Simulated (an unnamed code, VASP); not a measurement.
**Two plane-wave programs on CdSe**

```
CELL_PARAMETERS angstrom
-0.11146 2.73718 3.04131
3.04131 -0.11146 3.04131
2.92985 2.62571 0.00000
ATOMIC_POSITIONS crystal
Cd 0.00000 0.00000 0.00000
Se 0.75000 0.75000 0.75000
```

Change from the starting cell: engineering shear strain xz -0.0733, normal strain along z -0.1000.

Alike in both runs: task single point; functional PBEsol; k mesh 10 × 10 × 10; occupations gaussian, width 0.05 eV; no spin polarisation.

|  | VASP | unnamed code |
| --- | --- | --- |
| version | VASP 6.6.1 | unnamed code |
| potentials or method | VASP PAW PBE potentials, release 64 (Cd, Se) | scalar-relativistic, plane waves, PAW |
| plane-wave cutoff (eV) | 520 | 420 |
| valence electrons in the cell | 18 | 36 |

|  | VASP | unnamed code | unnamed code less VASP |
| --- | --- | --- | --- |
| gap on the k mesh at the Fermi level (eV) | 0.39 | 0.38 | -0.006 |
| least direct gap on the mesh (eV) | 0.39 | 0.38 | -0.006 |
| pressure (GPa) | 7.8 | 7.2 | -0.56 |
| traceless stress, the component that is largest in VASP (GPa) | 5.22 | 5.09 | -0.124 |
| rms of the force components (eV/Å) | 0.489 | 0.471 | -0.0176 |

VASP's potentials were made for PBE, not for PBEsol. Atom by atom the forces differ by 0.018 eV/Å (rms over components). VASP's potentials hold 18 valence electrons a cell and the unnamed code's 36, so a difference there can come from the potentials and not from the codes.

Run times:

- unnamed code: 21 s of wall time on 1 thread of an Arm Neoverse V2, started by `dft run input.yaml --threads 1 --pin off --max-ram 2048MiB --backend cpu --events-out ev --progress --plain --runs-dir out`.

Each run was timed once on a shared host, so it is rough. A run may also have computed things that aren't shown. The unnamed code was a development build.
